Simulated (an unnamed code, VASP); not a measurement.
In4Sb3As: VASP beside the unnamed code

```xyz
8
Lattice="6.5312 -0.0011 -0.0051 -0.0011 6.5223 -0.0022 -0.0050 -0.0021 6.5286" Properties=species:S:1:pos:R:3 pbc="T T T"
In    1.5828    4.9436    1.5721
In    1.5666    1.5715    4.9605
In    4.9486    4.9438    4.9341
In    4.9504    1.5755    1.5756
Sb    6.5347    3.2588    3.2564
Sb    3.2706    3.2623   -0.0080
Sb    3.2579    0.0060    3.2642
As   -0.0053   -0.0053    0.0041
```

Change from the starting cell: cell x1, atoms moved at random (sigma 0.15 Å) and cell strained at random (1.5 %), then relaxed without symmetry.

Alike in both runs: functional PBE; k mesh 4 × 4 × 4; occupations gaussian, width 0.2 eV; no spin polarisation.

The unnamed code relaxed the structure, and its values are those at the end. VASP's run is a single point on that final structure, the one shown.

|  | VASP | unnamed code |
| --- | --- | --- |
| version | VASP 6.6.1 | unnamed code |
| potentials or method | VASP PAW PBE potentials, release 64 (In_d, Sb, As) | scalar-relativistic, plane waves, PAW |
| plane-wave cutoff (eV) | 520 | 420 |
| valence electrons in the cell | 72 | 112 |

|  | VASP | unnamed code | unnamed code less VASP |
| --- | --- | --- | --- |
| gap on the k mesh at the Fermi level (eV) | none | none | - |
| pressure (GPa) | 0.0 | 0.0 | +0.01 |
| rms of the force components (eV/Å) | 0.004 | 0.006 | +0.0016 |

A gap of «none» marks a metal or a gap that the smearing closes. With one functional, cell and mesh, what is left measures potentials, basis and numerics. VASP's potentials hold 72 valence electrons a cell and the unnamed code's 112, so a difference there can come from the potentials and not from the codes.

Spin-orbit coupling is off throughout.

How long it took:

|  | VASP | unnamed code |
| --- | --- | --- |
| wall time | not given | 5.8 min |
| run on | 1 core | 1 thread |
| processor | virtual AMD Turin | Arm Neoverse V2 |
| launch command | `mpirun -np 1 vasp_std > vasp.out` | `dft run input.yaml --threads 1 --pin off --max-ram 2560MiB --backend cpu --events-out ev --progress --plain --runs-dir out` |

Each time is that of a single run on a shared host, so it is rough. The unnamed code's time covers its whole relaxation, of 5 steps. The unnamed code was a development build. These times show the scale of the cost.
